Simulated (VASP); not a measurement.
PbSe, 4 atoms in the cell. The structure is orthorhombic, space group Fmm2 (No. 42). The conventional cell has a = 6.236 Å, b = 24.002 Å, c = 6.251 Å, α = 90.00°, β = 90.00°, γ = 90.00°. Within 3.7 Å of Pb (site symmetry m) lie 5 Se at 2.82 to 3.43 Å. Within 3.7 Å of Se (site symmetry m) lie 5 Pb at 2.82 to 3.43 Å.  This cell differs from its parent crystal: all Pb atoms moved +0.225 Å, as atom 1 along Cartesian [0 0 1].

| Quantity | Value |
| --- | --- |
| Program | VASP 6.6.1 |
| Task | single point |
| Functional | PBE |
| Potentials or basis | VASP PAW PBE potentials, release 64 (Pb_d, Se) |
| Cutoff | 520 eV |
| k mesh | 6 × 6 × 6 |
| Occupations | gaussian, width 0.05 eV |
| Spin | no spin polarisation |
| Dipole correction | no |
| Further INCAR settings | ALGO = Normal; EDIFF = 1e-06; NBANDS = 28 |

Potentials or basis: VASP PAW PBE potentials, release 64 (Pb_d, Se).

Command:

```bash
$ cat potpaw_PBE.64/Pb_d/POTCAR potpaw_PBE.64/Se/POTCAR > POTCAR
$ mpirun -np 1 vasp_std > vasp.out
```

Hardware: 1 thread of Intel(R) Xeon(R) Platinum 8259CL CPU @ 2.50GHz (Skylake/Cascade Lake) (shared host).

**Question.** How long does it take, and how much memory?

**Answer.** Wall time 17 min on 1 thread of Intel(R) Xeon(R) Platinum 8259CL CPU @ 2.50GHz (Skylake/Cascade Lake), with other jobs on the host, peak memory 0.8 GiB. Counts: scf iterations 17, k points 46.
